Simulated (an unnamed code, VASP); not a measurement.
AgI in VASP and in the unnamed code

```
Ag I
1.0
     4.58000    0.00000    0.00000
    -2.29000    3.96640    0.00000
     0.00000    0.00000    7.51000
Ag I
2 2
Direct
  0.33333 0.66667 0.00000
  0.66667 0.33333 0.50000
  0.33333 0.66667 0.37500
  0.66667 0.33333 0.87500
```

Alike in both runs: task single point; functional PBE; k mesh 6 × 6 × 4; occupations gaussian, width 0.05 eV; non-collinear spin, spin-orbit coupling.

|  | VASP | unnamed code |
| --- | --- | --- |
| version | VASP 6.6.1 | unnamed code |
| potentials or method | VASP PAW PBE potentials, release 64 (Ag, I) | plane waves, PAW |
| plane-wave cutoff (eV) | 500 | 420 |
| valence electrons in the cell | 36 | 72 |

|  | VASP | unnamed code | unnamed code less VASP |
| --- | --- | --- | --- |
| pressure (GPa) | 2.0 | 2.0 | +0.05 |
| traceless stress, the component that is largest in VASP (GPa) | -0.10 | -0.10 | 0.000 |
| rms of the force components (eV/Å) | 0.012 | 0.012 | +0.0001 |

Atom by atom the forces differ by 0.000 eV/Å (rms over components). The functional is the same, so the differences come from potentials, cutoffs and numerics. VASP's potentials hold 36 valence electrons a cell and the unnamed code's 72, so a difference there can come from the potentials and not from the codes.

Cost of the runs:

- unnamed code: 61 s of wall time on 8 threads of an Arm Neoverse V2, started by `dft run input.yaml --threads 8 --pin off --max-ram 15360MiB --backend cpu --events-out ev --progress --plain --runs-dir out`.

Each run was timed once on a shared host, so it is rough. A run may also have computed things that aren't shown. The unnamed code was a development build. These times show the scale of the cost.
